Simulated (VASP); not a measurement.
# TiTe (Fm-3m) in VASP: notebook

Runs on TiTe. Level: PBE. Tasks: single point.

Program: VASP 6.6.1. These are calculated values, not measurements. Logs are shortened: lines on timing, memory, paths and dates and some standing lists are left out, and cuts for length are marked.

**1. The cell of the first run**

It takes space group Fm-3m (No. 225, cubic). Conventional cell: a = 5.976 Å, b = 5.976 Å, c = 5.976 Å, α = 90.00°, β = 90.00°, γ = 90.00°. Ti (site symmetry m-3m) has 6 Te at 2.99 Å within 3.9 Å. Within 3.9 Å of Te (site symmetry m-3m) lie 6 Ti at 2.99 Å.

**2. Single point, PBE**

The input, INCAR:

```
PREC = Accurate
ENCUT = 500
EDIFF = 1E-6
ISMEAR = -1
SIGMA = 0.05
LREAL = False
LASPH = True
NELM = 120
ALGO = Normal
ISIF = 2
LWAVE = False
LCHARG = False
GGA = PE
NBANDS = 16
GGA_COMPAT = False
```

The input, KPOINTS:

```
regular mesh
0
Gamma
  8 8 8
```

The input, POSCAR:

```
TiTe
1.0
    0.0000000000      2.9878030777      2.9878030777
    2.9878030777      0.0000000000      2.9878030777
    2.9878030777      2.9878030777      0.0000000000
Ti Te
1 1
Direct
    0.5000000000      0.5000000000      0.5000000000
    0.0000000000      0.0000000000      0.0000000000
```

Potentials or basis: VASP PAW PBE potentials, release 64 (Ti_sv, Te).

Run with:

```bash
$ cat potpaw_PBE.64/Ti_sv/POTCAR potpaw_PBE.64/Te/POTCAR > POTCAR
$ mpirun -np 1 vasp_std > vasp.out
```

OUTCAR:

```text
PREC = Accurate
   ENCUT = 500
   EDIFF = 1E-6
   ISMEAR = -1
   LREAL = False
   LASPH = True
   NELM = 120
   ISIF = 2
   GGA = PE

 ion  position               nearest neighbor table
   1  0.500  0.500  0.500-   2 2.99   2 2.99   2 2.99   2 2.99   2 2.99   2 2.99
   2  0.000  0.000  0.000-   1 2.99   1 2.99   1 2.99   1 2.99   1 2.99   1 2.99

  LATTYP: Found a face centered cubic cell.
 ALAT       =     5.9756061554

  Lattice vectors:

 A1 = (   0.0000000000,   2.9878030777,   2.9878030777)
 A2 = (   2.9878030777,   0.0000000000,   2.9878030777)
 A3 = (   2.9878030777,   2.9878030777,   0.0000000000)

Analysis of symmetry for initial positions (statically):
=====================================================================
 Subroutine PRICEL returns:
 Original cell was already a primitive cell.

 Routine SETGRP: Setting up the symmetry group for a
 face centered cubic supercell.

 Subroutine GETGRP returns: Found 48 space group operations
 (whereof 48 operations were pure point group operations)
 out of a pool of 48 trial point group operations.

The static configuration has the point symmetry O_h .

Analysis of symmetry for dynamics (positions and initial velocities):
=====================================================================
 Subroutine PRICEL returns:
 Original cell was already a primitive cell.

 Routine SETGRP: Setting up the symmetry group for a
 face centered cubic supercell.

 Subroutine GETGRP returns: Found 48 space group operations
 (whereof 48 operations were pure point group operations)
 out of a pool of 48 trial point group operations.

The dynamic configuration has the point symmetry O_h .

 Subroutine INISYM returns: Found 48 space group operations
 (whereof 48 operations are pure point group operations),
 and found     1 'primitive' translations

----------------------------------------------------------------------------------------

                                     Primitive cell

  volume of cell :      53.3440

  direct lattice vectors                    reciprocal lattice vectors
     0.000000000  2.987803078  2.987803078    -0.167347040  0.167347040  0.167347040
     2.987803078  0.000000000  2.987803078     0.167347040 -0.167347040  0.167347040
     2.987803078  2.987803078  0.000000000     0.167347040  0.167347040 -0.167347040

  length of vectors
     4.225391634  4.225391634  4.225391634     0.289853575  0.289853575  0.289853575

  position of ions in fractional coordinates (direct lattice)
     0.500000000  0.500000000  0.500000000
     0.000000000  0.000000000  0.000000000

  ion indices of the primitive-cell ions
   primitive index   ion index
                 1           1
                 2           2

----------------------------------------------------------------------------------------

 KPOINTS: regular mesh

Automatic generation of k-mesh.
 Grid dimensions read from file:
 generate k-points for:    8    8    8

 Generating k-lattice:

  Cartesian coordinates                     Fractional coordinates (reciprocal lattice)
    -0.020918380  0.020918380  0.020918380     0.125000000  0.000000000  0.000000000
     0.020918380 -0.020918380  0.020918380     0.000000000  0.125000000  0.000000000
     0.020918380  0.020918380 -0.020918380     0.000000000  0.000000000  0.125000000

  Length of vectors
     0.036231697  0.036231697  0.036231697

  Shift w.r.t. Gamma in fractional coordinates (k-lattice)
     0.000000000  0.000000000  0.000000000

 Subroutine IBZKPT returns following result:
 ===========================================

 Found     29 irreducible k-points:

 Following reciprocal coordinates:
            Coordinates               Weight
  0.000000  0.000000  0.000000      1.000000
  0.125000  0.000000  0.000000      8.000000
  0.250000  0.000000  0.000000      8.000000
  0.375000  0.000000  0.000000      8.000000
  0.500000  0.000000  0.000000      4.000000
  0.125000  0.125000  0.000000      6.000000
[... 16 lines left out ...]
  0.500000  0.250000  0.125000     48.000000
 -0.375000  0.250000  0.125000     24.000000
 [... further k-points ...]
   k-points           NKPTS =     29   k-points in BZ     NKDIM =     29   number of bands    NBANDS=     16
   number of dos      NEDOS =    301   number of ions     NIONS =      2
   total plane-waves  NPLWV =  32768
   dimension x,y,z NGX =    32 NGY =   32 NGZ =   32
   dimension x,y,z NGXF=    64 NGYF=   64 NGZF=   64
   ions per type =               1   1
   NGX,Y,Z   is equivalent  to a cutoff of  12.59, 12.59, 12.59 a.u.
   NGXF,Y,Z  is equivalent  to a cutoff of  25.18, 25.18, 25.18 a.u.
 SYSTEM =  unknown system
   PREC   = accura    normal or accurate (medium, high low for compatibility)
   ISTART =      0    job   : 0-new  1-cont  2-samecut
   ICHARG =      2    charge: 1-file 2-atom 10-const
   ISPIN  =      1    spin polarized calculation?
   LNONCOLLINEAR =      F non collinear calculations
   LSORBIT =      F    spin-orbit coupling
   LASPH  =      T    aspherical Exc in radial PAW
   ENCUT  =  500.0 eV  36.75 Ry    6.06 a.u.   7.70  7.70  7.70*2*pi/ulx,y,z
   NELM   =    120;   NELMIN=  2; NELMDL= -5     # of ELM steps
   EDIFF  = 0.1E-05   stopping-criterion for ELM
   LREAL  =      F    real-space projection
   EDIFFG = 0.1E-04   stopping-criterion for IOM
   NSW    =      0    number of steps for IOM
   IBRION =     -1    ionic relax: 0-MD 1-quasi-New 2-CG
   NFREE  =      0    steps in history (QN), initial steepest desc. (CG)
   ISIF   =      2    stress and relaxation
   ISYM   =      2    0-nonsym 1-usesym 2-fastsym
   POTIM  = 0.5000    time-step for ionic-motion
   TEBEG  =    0.0;   TEEND  =   0.0 temperature during run
   PSTRESS=    0.0 pullay stress
   NELECT =      18.0000    total number of electrons
   NUPDOWN=      -1.0000    fix difference up-down
   EMIN   =  10.00;   EMAX   =-10.00  energy-range for DOS
   EFERMI =   0.00;   METHOD = LEGACY
   ISMEAR =    -1;   SIGMA  =   0.05  broadening in eV -4-tet -1-fermi 0-gaus
   EFERMI_NEDOS =   21; number of points for ismear=-14 and -15
   IALGO  =     38    algorithm
   IMIX   =      4    mixing-type and parameters
     AMIX     =   0.40;   BMIX     =  1.00
     AMIX_MAG =   1.60;   BMIX_MAG =  1.00
  volume/ion in A,a.u.               =      26.67       179.99
  Fermi-wavevector in a.u.,A,eV,Ry     =   1.139735  2.153786 17.673896  1.298995
  Thomas-Fermi vector in A             =   2.276438
   LORBIT       =      0    0 simple, 1 ext, 2 COOP (PROOUT), +10 PAW based schemes
   GGA     = PE    functional components
   LHFCALC =     F    Hartree Fock is set to
   AEXX    =    0.0000 exact exchange contribution
   IVDW    =     0    specifies the selected vdW correction
   LEPSILON=     F    determine dielectric tensor
   LRPA    =     F    only Hartree local field effects (RPA)
 non-spin polarized calculation
  energy-cutoff  :      500.00
  volume of cell :       53.34
 maximum number of plane-waves:      1366
   NGX = 15   NGY = 15   NGZ = 15

 number of electron      18.0000006 magnetization

 Free energy of the ion-electron system (eV)
  ---------------------------------------------------
  ext. energy  EPLUGINS =         0.00000000
  ---------------------------------------------------
  free energy    TOTEN  =       -11.37553634 eV

  energy without entropy =      -11.33899388  energy(sigma->0) =      -11.35726511

 E-fermi :   7.3593     XC(G=0):  -9.8265

 val. band max:        7.3435881072   @ k =  -0.2500   0.1250   0.0000
 cond. band min:       7.3727830704   @ k =  -0.3750   0.2500   0.0000
 fundamental gap:      0.0291949632
 Fermi energy:         7.3593289339

 k-point     1 :       0.0000    0.0000    0.0000
  band No.  band energies     occupation
      1     -50.5494      2.00000
      2     -26.8204      2.00000
      3     -26.8204      2.00000
      4     -26.8204      2.00000
      5      -5.5164      2.00000
      6       5.8759      2.00000
[... 8 lines left out ...]
     15      14.2217      0.00000
     16      14.9225      0.00000

 k-point     2 :       0.1250    0.0000    0.0000
  band No.  band energies     occupation
      1     -50.5493      2.00000
      2     -26.8224      2.00000
      3     -26.8205      2.00000
      4     -26.8205      2.00000
      5      -5.3920      2.00000
      6       4.7266      2.00000
[... 8 lines left out ...]
     15      13.4658      0.00000
     16      14.5805      0.00000

 k-point     3 :       0.2500    0.0000    0.0000
  band No.  band energies     occupation
      1     -50.5490      2.00000
      2     -26.8273      2.00000
      3     -26.8209      2.00000
      4     -26.8208      2.00000
      5      -5.0579      2.00000
      6       3.1011      2.00000
[... 8 lines left out ...]
     15      13.3632      0.00000
     16      13.3632      0.00000

 k-point     4 :       0.3750    0.0000    0.0000
  band No.  band energies     occupation
      1     -50.5488      2.00000
      2     -26.8322      2.00000
      3     -26.8212      2.00000
      4     -26.8212      2.00000
      5      -4.6561      2.00000
      6       1.8456      2.00000
[... 8 lines left out ...]
     15      12.1989      0.00000
     16      12.1989      0.00000

 k-point     5 :       0.5000    0.0000    0.0000
  band No.  band energies     occupation
      1     -50.5486      2.00000
      2     -26.8342      2.00000
      3     -26.8213      2.00000
      4     -26.8213      2.00000
      5      -4.4598      2.00000
      6       1.3563      2.00000
[... 8 lines left out ...]
     15      11.6311      0.00000
     16      11.6311      0.00000

 k-point     6 :       0.1250    0.1250    0.0000
  band No.  band energies     occupation
      1     -50.5492      2.00000
      2     -26.8220      2.00000
      3     -26.8211      2.00000
      4     -26.8211      2.00000
      5      -5.3535      2.00000
      6       4.4455      2.00000
[... 8 lines left out ...]
     15      13.5155      0.00000
     16      13.9098      0.00000

 k-point     7 :       0.2500    0.1250    0.0000
  band No.  band energies     occupation
      1     -50.5490      2.00000
      2     -26.8257      2.00000
      3     -26.8218      2.00000
      4     -26.8213      2.00000
      5      -5.0970      2.00000
      6       3.3881      2.00000
[... 8 lines left out ...]
     15      12.4029      0.00000
     16      13.2104      0.00000

 k-point     8 :       0.3750    0.1250    0.0000
  band No.  band energies     occupation
      1     -50.5488      2.00000
      2     -26.8305      2.00000
      3     -26.8221      2.00000
      4     -26.8218      2.00000
      5      -4.7231      2.00000
      6       2.2527      2.00000
[... 8 lines left out ...]
     15      11.4713      0.00000
     16      13.3727      0.00000

 k-point     9 :       0.5000    0.1250    0.0000
  band No.  band energies     occupation
      1     -50.5486      2.00000
      2     -26.8333      2.00000
      3     -26.8225      2.00000
      4     -26.8219      2.00000
      5      -4.4498      2.00000
      6       1.5750      2.00000
[... 8 lines left out ...]
     15      11.6616      0.00000
     16      12.6075      0.00000
[... 172 lines left out ...]
 k-point    19 :       0.5000    0.3750    0.0000
  band No.  band energies     occupation
      1     -50.5484      2.00000
      2     -26.8314      2.00000
      3     -26.8259      2.00000
      4     -26.8248      2.00000
      5      -4.3824      2.00000
      6       2.2427      2.00000
[... 8 lines left out ...]
     15      12.7880      0.00000
     16      15.5200      0.00000

 k-point    20 :      -0.3750    0.3750    0.0000
  band No.  band energies     occupation
      1     -50.5484      2.00000
      2     -26.8302      2.00000
      3     -26.8282      2.00000
      4     -26.8238      2.00000
      5      -4.3119      2.00000
      6       2.5022      2.00000
[... 8 lines left out ...]
     15      13.0740      0.00000
     16      14.8179      0.00000

 k-point    21 :       0.5000    0.5000    0.0000
  band No.  band energies     occupation
      1     -50.5484      2.00000
      2     -26.8322      2.00000
      3     -26.8254      2.00000
      4     -26.8254      2.00000
      5      -4.3644      2.00000
      6       2.1561      2.00000
[... 8 lines left out ...]
     15      12.7336      0.00000
     16      16.7113      0.00000

 k-point    22 :       0.3750    0.2500    0.1250
  band No.  band energies     occupation
      1     -50.5488      2.00000
      2     -26.8281      2.00000
      3     -26.8237      2.00000
      4     -26.8215      2.00000
      5      -4.8270      2.00000
      6       2.7212      2.00000
[... 8 lines left out ...]
     15      12.1993      0.00000
     16      12.8786      0.00000

 k-point    23 :       0.5000    0.2500    0.1250
  band No.  band energies     occupation
      1     -50.5486      2.00000
      2     -26.8309      2.00000
      3     -26.8248      2.00000
      4     -26.8222      2.00000
      5      -4.5177      2.00000
      6       2.1132      2.00000
[... 8 lines left out ...]
     15      11.6952      0.00000
     16      13.2676      0.00000

 k-point    24 :      -0.3750    0.2500    0.1250
  band No.  band energies     occupation
      1     -50.5485      2.00000
      2     -26.8321      2.00000
      3     -26.8250      2.00000
      4     -26.8226      2.00000
      5      -4.3740      2.00000
      6       1.8454      2.00000
[... 8 lines left out ...]
     15      11.7820      0.00000
     16      13.6184      0.00000

 [... further k-points ...]

------------------------ aborting loop because EDIFF is reached ----------------------------------------

  FORCE on cell =-STRESS in cart. coord.  units (eV):
  Direction    XX          YY          ZZ          XY          YZ          ZX
  --------------------------------------------------------------------------------------
  -------------------------------------------------------------------------------------
  Total       -2.9759593     -2.9759593     -2.9759593      0.0000000     -0.0000000      0.0000000
  in kB      -89.3823269    -89.3823269    -89.3823269      0.0000000     -0.0000000      0.0000000
  external PRESSURE =     -89.3823269 kB  Pullay stress =       0.0000000 kB

 VOLUME and BASIS-vectors are now :
 -----------------------------------------------------------------------------
  energy-cutoff  :      500.00
  volume of cell :       53.34
      direct lattice vectors                 reciprocal lattice vectors
     0.000000000  2.987803078  2.987803078    -0.167347040  0.167347040  0.167347040
     2.987803078  0.000000000  2.987803078     0.167347040 -0.167347040  0.167347040
     2.987803078  2.987803078  0.000000000     0.167347040  0.167347040 -0.167347040

 POSITION                                       TOTAL-FORCE (eV/Angst)
 -----------------------------------------------------------------------------------
      2.98780      2.98780      2.98780         0.000000      0.000000     -0.000000
      0.00000      0.00000      0.00000        -0.000000     -0.000000      0.000000
 -----------------------------------------------------------------------------------
    total drift:                                0.000000     -0.000000      0.000000

  FREE ENERGIE OF THE ION-ELECTRON SYSTEM (eV)
  ---------------------------------------------------
  free  energy   TOTEN  =       -11.3755363364 eV

  energy  without entropy=      -11.3389938783  energy(sigma->0) =      -11.35726511
```

It used 18 s of CPU time on 1 thread of Intel Xeon 6975P-C, with other jobs on the host.

What came out:

```yaml
Free_energy: -11.3755 eV
Pressure: -8.9 GPa
Band_gap_on_the_k_mesh: zero (band 9 reaches 7.64 eV, above the bottom of band 10 at 6.82 eV)
```

Levels at points of the mesh, in eV from the Fermi level:
```tsv
k point	band 5	band 6	band 7	band 8	band 9	band 10	band 11	band 12	band 13	band 14
(0.00, 0.00, 0.00)	-12.88	-1.48	-1.48	-1.48	-0.54	-0.54	-0.54	-0.37	-0.37	1.86
(0.50, 0.00, 0.00)	-11.82	-6.00	-3.34	-3.34	0.28	0.28	0.45	2.12	2.62	2.62
(0.50, 0.50, 0.00)	-11.72	-5.20	-3.06	-3.06	-1.48	0.01	0.55	0.55	0.58	1.26
```

Caveat: spin-orbit coupling is left out, which moves the levels of the heavy elements.

[end of part 1 of 2]
